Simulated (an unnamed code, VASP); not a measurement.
## Two plane-wave programs on TaNbO

```
Ta Nb O
1.0
     2.77187    0.00888    0.13457
    -0.01856    3.40813    0.15038
    -0.21061   -0.20808    4.33835
Ta Nb O
1 1 1
Direct
  0.00000 0.00000 0.00000
  0.50000 0.50000 0.50000
  0.00000 0.00000 0.50000
```

Change from the starting cell: the structure that the rattled cell fell into.

Alike in both runs: functional PBE; k mesh 6 × 6 × 4; occupations gaussian, width 0.1 eV; no spin polarisation.

The unnamed code relaxed the structure, and its values are those at the end. VASP's run is a single point on that final structure, the one shown.

```csv
,VASP,unnamed code
version,VASP 6.6.1,unnamed code
potentials or method,"VASP PAW PBE potentials, release 64 (Ta_pv, Nb_sv, O), cutoff 520 eV","scalar-relativistic, plane waves, PAW"
valence electrons in the cell,30,32
```

```csv
,VASP,unnamed code,unnamed code less VASP
gap on the k mesh at the Fermi level (eV),none,none,-
pressure (GPa),0.1,0.1,+0.06
```

A gap of «none» marks a metal or a gap that the smearing closes. VASP's potentials hold 30 valence electrons a cell and the unnamed code's 32, so a difference there can come from the potentials and not from the codes.

The k mesh is coarse, so the values compare programs but aren't converged. Neither program's run includes spin-orbit coupling.

How long it took:

- unnamed code: 26 s of wall time on 1 thread of an Intel Xeon at 2.7 GHz, started by `dft run input.yaml --threads 1 --pin off --max-ram 2560MiB --backend cpu --events-out ev --progress --plain --runs-dir out`.

Each time is that of a single run on a host shared with other jobs, which can slow it. The unnamed code's time covers its whole relaxation, of 9 steps. The unnamed code was a development build. These times show the scale of the cost.
